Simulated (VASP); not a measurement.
# FeIr2C6N6 (F-43m) in VASP: single point with PBE

Aim: the single point of FeIr2C6N6 with PBE.

Program: VASP 6.6.1. These are calculated values, not measurements. Logs are shortened: lines on timing, memory, paths and dates and some standing lists are left out, and cuts for length are marked.

### Step 1. The cell of the first run

It takes space group F-43m (No. 216, cubic). The conventional cell has a = 10.124 Å, b = 10.124 Å, c = 10.124 Å, α = 90.00°, β = 90.00°, γ = 90.00°. Ir (site symmetry -43m) has 6 N at 1.92 Å within 2.6 Å. Ir (site symmetry -43m) has 12 C at 3.63 Å and 12 N at 3.63 Å and 4 Ir at 4.38 Å and 4 Fe at 4.38 Å within 4.8 Å. Within 2.6 Å of Fe (site symmetry -43m) lie 6 C at 1.92 Å. C (site symmetry 2mm) has 1 N at 1.21 Å within 1.6 Å. Within 1.6 Å of N (site symmetry 2mm) lie 1 C at 1.21 Å.

### Step 2. Single point, PBE

Contents of INCAR:

```
SYSTEM = FeIr2C6N6
PREC = Accurate ; ENCUT = 600
EDIFF = 1E-6 ; ISMEAR = -1
SIGMA = 0.03 ; LREAL = .FALSE.
LASPH = .TRUE. ; NELM = 120
ALGO = Normal ; ISIF = 2
LWAVE = .FALSE. ; LCHARG = .TRUE.
GGA = PE ; LELF = .TRUE.
LVHAR = .TRUE. ; NBANDS = 53
GGA_COMPAT = .FALSE.
```

Contents of KPOINTS:

```
regular mesh
0
G
  6 6 6
  0 0 0
```

Contents of POSCAR:

```
FeIr2C6N6
1.0
    0.0000000000      5.0621390000      5.0621390000
    5.0621390000      0.0000000000      5.0621390000
    5.0621390000      5.0621390000      0.0000000000
Ir Fe C N
2 1 6 6
Direct
    0.5000000000      0.5000000000      0.5000000000
    0.2500000000      0.2500000000      0.2500000000
    0.0000000000      0.0000000000      0.0000000000
    0.8100000000      0.1900000000      0.1900000000
    0.8100000000      0.1900000000      0.8100000000
    0.1900000000      0.8100000000      0.8100000000
    0.1900000000      0.8100000000      0.1900000000
    0.8100000000      0.8100000000      0.1900000000
    0.1900000000      0.1900000000      0.8100000000
    0.6900000000      0.3100000000      0.3100000000
    0.6900000000      0.3100000000      0.6900000000
    0.3100000000      0.6900000000      0.6900000000
    0.3100000000      0.6900000000      0.3100000000
    0.6900000000      0.6900000000      0.3100000000
    0.3100000000      0.3100000000      0.6900000000
```

Potentials or basis: VASP PAW PBE potentials, release 64 (Ir, Fe, C, N).

Started as:

```sh
> cat potpaw_PBE.64/Ir/POTCAR potpaw_PBE.64/Fe/POTCAR potpaw_PBE.64/C/POTCAR potpaw_PBE.64/N/POTCAR > POTCAR
> mpirun -np 1 vasp_std > vasp.out
```

OUTCAR:

```text
SYSTEM = FeIr2C6N6
   PREC = Accurate
   ENCUT = 600
   EDIFF = 1E-6
   ISMEAR = -1
   LREAL = .FALSE.
   LASPH = .TRUE.
   NELM = 120
   ISIF = 2
   GGA = PE

 ion  position               nearest neighbor table
   1  0.500  0.500  0.500-  10 1.92  11 1.92  12 1.92  13 1.92  14 1.92  15 1.92
   2  0.250  0.250  0.250-
   3  0.000  0.000  0.000-   4 1.92   5 1.92   6 1.92   7 1.92   8 1.92   9 1.92
   4  0.810  0.190  0.190-  10 1.21   3 1.92
   5  0.810  0.190  0.810-  11 1.21   3 1.92
   6  0.190  0.810  0.810-  12 1.21   3 1.92
   7  0.190  0.810  0.190-  13 1.21   3 1.92
   8  0.810  0.810  0.190-  14 1.21   3 1.92
   9  0.190  0.190  0.810-  15 1.21   3 1.92
  10  0.690  0.310  0.310-   4 1.21   1 1.92
  11  0.690  0.310  0.690-   5 1.21   1 1.92
  12  0.310  0.690  0.690-   6 1.21   1 1.92
  13  0.310  0.690  0.310-   7 1.21   1 1.92
  14  0.690  0.690  0.310-   8 1.21   1 1.92
  15  0.310  0.310  0.690-   9 1.21   1 1.92

  LATTYP: Found a face centered cubic cell.
 ALAT       =    10.1242780000

  Lattice vectors:

 A1 = (   0.0000000000,   5.0621390000,   5.0621390000)
 A2 = (   5.0621390000,   0.0000000000,   5.0621390000)
 A3 = (   5.0621390000,   5.0621390000,   0.0000000000)

Analysis of symmetry for initial positions (statically):
=====================================================================
 Subroutine PRICEL returns:
 Original cell was already a primitive cell.

 Routine SETGRP: Setting up the symmetry group for a
 face centered cubic supercell.

 Subroutine GETGRP returns: Found 24 space group operations
 (whereof 24 operations were pure point group operations)
 out of a pool of 48 trial point group operations.

The static configuration has the point symmetry T_d .

Analysis of symmetry for dynamics (positions and initial velocities):
=====================================================================
 Subroutine PRICEL returns:
 Original cell was already a primitive cell.

 Routine SETGRP: Setting up the symmetry group for a
 face centered cubic supercell.

 Subroutine GETGRP returns: Found 24 space group operations
[... 129 lines left out ...]
   TEBEG  =    0.0;   TEEND  =   0.0 temperature during run
   PSTRESS=    0.0 pullay stress
   NELECT =      80.0000    total number of electrons
   NUPDOWN=      -1.0000    fix difference up-down
   EMIN   =  10.00;   EMAX   =-10.00  energy-range for DOS
   EFERMI =   0.00;   METHOD = LEGACY
   ISMEAR =    -1;   SIGMA  =   0.03  broadening in eV -4-tet -1-fermi 0-gaus
   EFERMI_NEDOS =   21; number of points for ismear=-14 and -15
   IALGO  =     38    algorithm
   IMIX   =      4    mixing-type and parameters
     AMIX     =   0.40;   BMIX     =  1.00
     AMIX_MAG =   1.60;   BMIX_MAG =  1.00
  volume/ion in A,a.u.               =      17.30       116.72
  Fermi-wavevector in a.u.,A,eV,Ry     =   1.106014  2.090064 16.643568  1.223268
  Thomas-Fermi vector in A             =   2.242509
   LORBIT       =      0    0 simple, 1 ext, 2 COOP (PROOUT), +10 PAW based schemes
   GGA     = PE    functional components
   LHFCALC =     F    Hartree Fock is set to
   AEXX    =    0.0000 exact exchange contribution
   IVDW    =     0    specifies the selected vdW correction
   LEPSILON=     F    determine dielectric tensor
   LRPA    =     F    only Hartree local field effects (RPA)
 non-spin polarized calculation
  energy-cutoff  :      600.00
  volume of cell :      259.44
 maximum number of plane-waves:      8694
 NGX is ok and might be reduce to    60
   NGX = 29   NGY = 29   NGZ = 29

 number of electron      79.9999996 magnetization

 Free energy of the ion-electron system (eV)
  ---------------------------------------------------
  ext. energy  EPLUGINS =         0.00000000
  ---------------------------------------------------
  free energy    TOTEN  =      -118.51146427 eV

  energy without entropy =     -118.39898500  energy(sigma->0) =     -118.45522464

 E-fermi :   0.0326     XC(G=0):  -8.1596

 val. band max:        0.0236782654   @ k =   0.3333   0.3333   0.0000
 cond. band min:       0.0330007064   @ k =   0.0000   0.0000   0.0000
 fundamental gap:      0.0093224410
 Fermi energy:         0.0326190328

 k-point     1 :       0.0000    0.0000    0.0000
  band No.  band energies     occupation
      1     -17.8379      2.00000
      2     -17.3497      2.00000
      3     -17.3497      2.00000
      4     -17.3008      2.00000
      5     -17.3008      2.00000
      6     -17.3008      2.00000
[... 869 lines left out ...]
     51       4.5443      0.00000
     52       4.6839      0.00000
 [bands above 52 left out]

------------------------ aborting loop because EDIFF is reached ----------------------------------------

  FORCE on cell =-STRESS in cart. coord.  units (eV):
  Direction    XX          YY          ZZ          XY          YZ          ZX
  --------------------------------------------------------------------------------------
  -------------------------------------------------------------------------------------
  Total       -7.1820486     -7.1820486     -7.1820486      0.0000000      0.0000000      0.0000000
  in kB      -44.3533810    -44.3533810    -44.3533810      0.0000000      0.0000000      0.0000000
  external PRESSURE =     -44.3533810 kB  Pullay stress =       0.0000000 kB

 VOLUME and BASIS-vectors are now :
 -----------------------------------------------------------------------------
  energy-cutoff  :      600.00
  volume of cell :      259.44
      direct lattice vectors                 reciprocal lattice vectors
     0.000000000  5.062139000  5.062139000    -0.098772475  0.098772475  0.098772475
     5.062139000  0.000000000  5.062139000     0.098772475 -0.098772475  0.098772475
     5.062139000  5.062139000  0.000000000     0.098772475  0.098772475 -0.098772475

 POSITION                                       TOTAL-FORCE (eV/Angst)
 -----------------------------------------------------------------------------------
      5.06214      5.06214      5.06214         0.000000      0.000000     -0.000000
      2.53107      2.53107      2.53107         0.000000      0.000000     -0.000000
      0.00000      0.00000      0.00000         0.000000      0.000000     -0.000000
      1.92361      5.06214      5.06214         3.003216      0.000000     -0.000000
      5.06214      8.20067      5.06214         0.000000     -3.003216     -0.000000
      8.20067      5.06214      5.06214        -3.003216      0.000000     -0.000000
      5.06214      1.92361      5.06214         0.000000      3.003216     -0.000000
      5.06214      5.06214      8.20067         0.000000      0.000000     -3.003216
      5.06214      5.06214      1.92361         0.000000      0.000000      3.003216
      3.13853      5.06214      5.06214        -5.182112      0.000000     -0.000000
      5.06214      6.98575      5.06214         0.000000      5.182112     -0.000000
      6.98575      5.06214      5.06214         5.182112      0.000000     -0.000000
      5.06214      3.13853      5.06214         0.000000     -5.182112     -0.000000
      5.06214      5.06214      6.98575         0.000000      0.000000      5.182112
      5.06214      5.06214      3.13853         0.000000      0.000000     -5.182112
 -----------------------------------------------------------------------------------
    total drift:                                0.000000      0.000000      0.000000

  FREE ENERGIE OF THE ION-ELECTRON SYSTEM (eV)
  ---------------------------------------------------
  free  energy   TOTEN  =      -118.5114642674 eV

  energy  without entropy=     -118.3989850044  energy(sigma->0) =     -118.45522464
```

stdout:

```text
POSCAR found type information on POSCAR IrFeC N
 POSCAR found :  4 types and      15 ions
 scaLAPACK will be used
 LDA part: xc-table for (Slater+PW92), standard interpolation
 POSCAR, INCAR and KPOINTS ok, starting setup
 FFT: planning ... GRIDC
 FFT: planning ... GRID_SOFT
 FFT: planning ... GRID
 WAVECAR not read
 entering main loop
```

Run time: 33 min. Hardware: 1 thread of Intel Xeon Platinum 8375C at 2.90GHz (Ice Lake), shared host; peak memory 0.67 GiB.

What came out:

| Item | Value |
| --- | --- |
| Free energy | -118.5115 eV |
| Pressure | -4.4 GPa |
| Largest force | 5.182 eV/Å |
| Band gap on the k mesh | zero (bands 40 and 41 overlap by 0.10 eV) |

Forces in eV/Å, atoms in the order of the input:
```
Ir   0.000  0.000  0.000
Ir   0.000  0.000  0.000
Fe   0.000  0.000  0.000
C    3.003  0.000  0.000
C    0.000 -3.003  0.000
C   -3.003  0.000  0.000
C    0.000  3.003  0.000
C    0.000  0.000 -3.003
C    0.000  0.000  3.003
N   -5.182  0.000  0.000
N    0.000  5.182  0.000
N    5.182  0.000  0.000
N    0.000 -5.182  0.000
N    0.000  0.000  5.182
N    0.000  0.000 -5.182
```

Caveat: the cell stands under tension; spin-orbit coupling is left out, which moves the levels of the heavy elements; the run has no spin polarisation; forces of over 1 eV/Å act on the atoms, so gaps and moduli don't describe the material at rest. With open d or f shells a metallic result of PBE can be an artefact of self-interaction; +U or a hybrid may open a gap.
